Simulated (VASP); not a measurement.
Here is a VASP 6.6.1 calculation.

File INCAR:

```
PREC = Accurate
ENCUT = 520
EDIFF = 1E-7
ISMEAR = -1
SIGMA = 0.02
LREAL = False
LASPH = True
NELM = 80
ALGO = Normal
ISIF = 2
LWAVE = False
LCHARG = True
GGA = PE
LELF = True
LVHAR = True
NBANDS = 16
```

Contents of KPOINTS:

```
regular mesh
0
Gamma
  6 6 6
```

The input POSCAR:

```
InSb
1.0
    0.0327951302      3.2795130175      3.2795130175
    3.2795130175      0.0327951302      3.2795130175
    3.2795130175      3.2795130175      0.0327951302
In Sb
1 1
Direct
    0.0007748640      0.0007748640      0.0007748640
    0.2492251360      0.2492251360      0.2492251360
```

Potentials or basis: VASP PAW PBE potentials, release 64 (In_d, Sb).

The run is started by

```console
$ cat potpaw_PBE.64/In_d/POTCAR potpaw_PBE.64/Sb/POTCAR > POTCAR
$ mpirun -np 1 vasp_std > vasp.out
```

(1) Predict the band gap on the k mesh.

(2) Predict the largest force.

(3) Predict the pressure.

## Answers

(1) zero (filled and empty bands touch).

(2) 0.022 eV/Å.

(3) 2.1 GPa.

Caveat: the cell differs from its parent crystal (epitaxial 111 strain -1.0%); spin-orbit coupling is left out, which moves the levels of the heavy elements.

Run time: the PBE single point behind this (2 atoms in its input) needed 50 s on one MPI rank of Intel Xeon Platinum 8259CL (Skylake/Cascade Lake). The host was shared with other jobs.
